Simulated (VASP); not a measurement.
Write the native input for VASP 6.6.1 that does the following.

| Item | Value |
| --- | --- |
| Task | single point |
| Functional | HSE06 |
| Potentials or basis | VASP PAW PBE potentials, release 64 (Ba_sv, O) |
| Cutoff | 520 eV |
| k mesh | 6 × 6 × 6 |
| Occupations | gaussian, width 0.02 eV |
| Spin | no spin polarisation |
| Dipole correction | no |
| Grid for exact exchange (PRECFOCK) | Normal |
| Further INCAR settings | ALGO = Normal; EDIFF = 1e-06; NBANDS = 15 |
| Share of exact exchange | 0.25 |
| Screening parameter | 0.2079 1/Å |

BaO:

```xyz
2
Lattice="0.0000 2.7867 2.7867 2.7867 0.0000 2.7867 2.7867 2.7867 0.0000" Properties=species:S:1:pos:R:3 pbc="T T T"
Ba    0.0000    0.0000    0.0000
O     2.7867    2.7867    2.7867
```

One way to write it, as run:

POSCAR

```
BaO
1.0
    0.0000000000      2.7866632411      2.7866632411
    2.7866632411      0.0000000000      2.7866632411
    2.7866632411      2.7866632411      0.0000000000
Ba O
1 1
Direct
    0.0000000000      0.0000000000      0.0000000000
    0.5000000000      0.5000000000      0.5000000000
```

INCAR.step1

```
SYSTEM = BaO
PREC     = Accurate       ! precision mode
ENCUT    = 520            ! plane-wave cutoff, eV
EDIFF    = 1E-5           ! SCF threshold, eV
ISMEAR   = 0              ! smearing method
SIGMA    = 0.02           ! smearing width, eV
LREAL    = .False.        ! projectors in reciprocal space
LASPH    = .True.         ! aspherical terms in the spheres
NELM     = 120            ! most SCF steps
ALGO     = Normal         ! electronic algorithm
ISIF     = 2              ! what is computed and relaxed
LWAVE    = .True.         ! write WAVECAR
LCHARG   = .False.        ! write CHGCAR
NBANDS   = 15             ! bands
GGA      = PE             ! functional
GGA_COMPAT= .False.
```

INCAR.step2

```
SYSTEM = BaO
PREC     = Accurate       ! precision mode
ENCUT    = 520            ! plane-wave cutoff, eV
EDIFF    = 1E-6           ! SCF threshold, eV
ISMEAR   = 0              ! smearing method
SIGMA    = 0.02           ! smearing width, eV
LREAL    = .False.        ! projectors in reciprocal space
LASPH    = .True.         ! aspherical terms in the spheres
NELM     = 120            ! most SCF steps
ALGO     = Normal         ! electronic algorithm
ISIF     = 2              ! what is computed and relaxed
LWAVE    = .False.        ! write WAVECAR
LCHARG   = .False.        ! write CHGCAR
GGA      = PE             ! functional
LHFCALC  = .True.         ! exact exchange
HFSCREEN = 0.2079         ! screening, 1/A
PRECFOCK = Normal       
NBANDS   = 15             ! bands
ISTART   = 1            
GGA_COMPAT= .False.
```

KPOINTS

```
regular mesh
0
Gamma
  6 6 6
  0 0 0
```

Potentials or basis: VASP PAW PBE potentials, release 64 (Ba_sv, O).

The run is started by

```bash
$ cat potpaw_PBE.64/Ba_sv/POTCAR potpaw_PBE.64/O/POTCAR > POTCAR
$ cp INCAR.step1 INCAR
$ mpirun -np 1 vasp_std > vasp.out
$ cp INCAR.step2 INCAR
$ mpirun -np 1 vasp_std > vasp.out
```

Results of the run:

| Item | Value |
| --- | --- |
| Pressure | -0.1 GPa |
| Band gap on the k mesh | 3.31 eV |

Caveat: the PAW data sets were made with another functional, which shifts forces and pressure a little; spin-orbit coupling is left out, which moves the levels of the heavy elements.

It took 32 min on 1 thread of Intel(R) Xeon(R) Platinum 8488C (Sapphire Rapids), on a shared host, peak memory 0.29 GiB.
